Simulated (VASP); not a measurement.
In2Sb, 6 atoms in the cell. The structure is hexagonal, space group P6_3/mmc (No. 194). Conventional cell: a = 5.245 Å, b = 5.245 Å, c = 6.268 Å, α = 90.00°, β = 90.00°, γ = 120.00°. In (site symmetry -6m2) has 5 Sb at 3.03 to 3.13 Å and 6 In at 3.41 Å within 4.0 Å. Within 4.1 Å of In (site symmetry -3m) lie 8 In at 3.13 to 3.41 Å and 6 Sb at 3.41 Å. Within 4.0 Å of Sb (site symmetry -6m2) lie 11 In at 3.03 to 3.41 Å. 

```yaml
Program: VASP 6.6.1
Task: single point
Functional: PBEsol
Dispersion: D3(BJ)
Potentials_or_basis: VASP PAW PBE potentials, release 64 (In_d, Sb)
Cutoff: 520 eV
k_mesh: 12 × 12 × 6
Occupations: gaussian, width 0.1 eV
Spin: no spin polarisation
Dipole_correction: no
Further_INCAR_settings: ALGO = Fast; EDIFF = 1e-07; NBANDS = 40
```

Potentials or basis: VASP PAW PBE potentials, release 64 (In_d, Sb).

The run is started by

```bash
$ cat potpaw_PBE.64/In_d/POTCAR potpaw_PBE.64/Sb/POTCAR > POTCAR
$ mpirun -np 1 vasp_std > vasp.out
```

Hardware: 1 thread of AMD EPYC 9R45 (Zen 5), with other jobs on the host.

How long does it take, and how much memory?

It took 4.7 min on 1 thread of AMD EPYC 9R45 (Zen 5), on a shared host, peak memory 0.48 GiB. Counts: scf iterations 16, k points 76.
